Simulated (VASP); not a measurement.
Input of a VASP 6.6.1 run:

The input POSCAR:

```
NbTe
1.0
    3.6273822700      0.0000000000      0.0000000000
   -1.8136911350      3.1414051951      0.0000000000
    0.0000000000      0.0000000000      3.6187977783
Te Nb
1 1
Direct
    0.6666666667      0.3333333333      0.0000000000
    0.0000000000      0.0000000000      0.5000000000
```

File INCAR.step1:

```
SYSTEM = NbTe
  ALGO = Normal
  EDIFF = 1E-5
  ENCUT = 520
  GGA = PE
  ISIF = 2
  ISMEAR = -1
  LASPH = .True.
  LCHARG = .False.
  LREAL = .False.
  LWAVE = .True.
  NBANDS = 16
  NELM = 60
  PREC = Accurate
  SIGMA = 0.05
```

Contents of INCAR.step2:

```
SYSTEM = NbTe
  AEXX = 0.25
  ALGO = Normal
  EDIFF = 1E-7
  ENCUT = 520
  GGA = PE
  ISIF = 2
  ISMEAR = -1
  ISTART = 1
  LASPH = .True.
  LCHARG = .False.
  LHFCALC = .True.
  LREAL = .False.
  LWAVE = .False.
  NBANDS = 16
  NELM = 60
  PREC = Accurate
  PRECFOCK = Normal
  SIGMA = 0.05
```

File KPOINTS:

```
k-points
0
Gamma
  4 4 4
  0 0 0
```

Potentials or basis: VASP PAW PBE potentials, release 64 (Te, Nb_sv).

Command:

```console
$ cat potpaw_PBE.64/Te/POTCAR potpaw_PBE.64/Nb_sv/POTCAR > POTCAR
$ cp INCAR.step1 INCAR
$ mpirun -np 1 vasp_std > vasp.out
$ cp INCAR.step2 INCAR
$ mpirun -np 1 vasp_std > vasp.out
```

Predict the pressure.

2.3 GPa.

Predict the band gap on the k mesh.

zero (an odd number of electrons rules out a gap without spin polarisation).

Stress tensor (GPa, compression positive):
```
3.03 0.00 0.00
0.00 3.03 0.00
0.00 0.00 0.70
```

Caveat: the k points lie up to 0.50 Å⁻¹ apart, too coarse for converged energies and pressures of a metal; the PAW data sets were made with another functional, which shifts forces and pressure a little; spin-orbit coupling is left out, which moves the levels of the heavy elements; an odd number of electrons without spin polarisation forces a metal; a magnetic or distorted state may lie lower.

Run time: the PBE0 single point behind this (2 atoms in its input) took 19 min of wall time on one MPI rank of AMD EPYC 7R13 (Zen 3). The host was shared with other jobs.
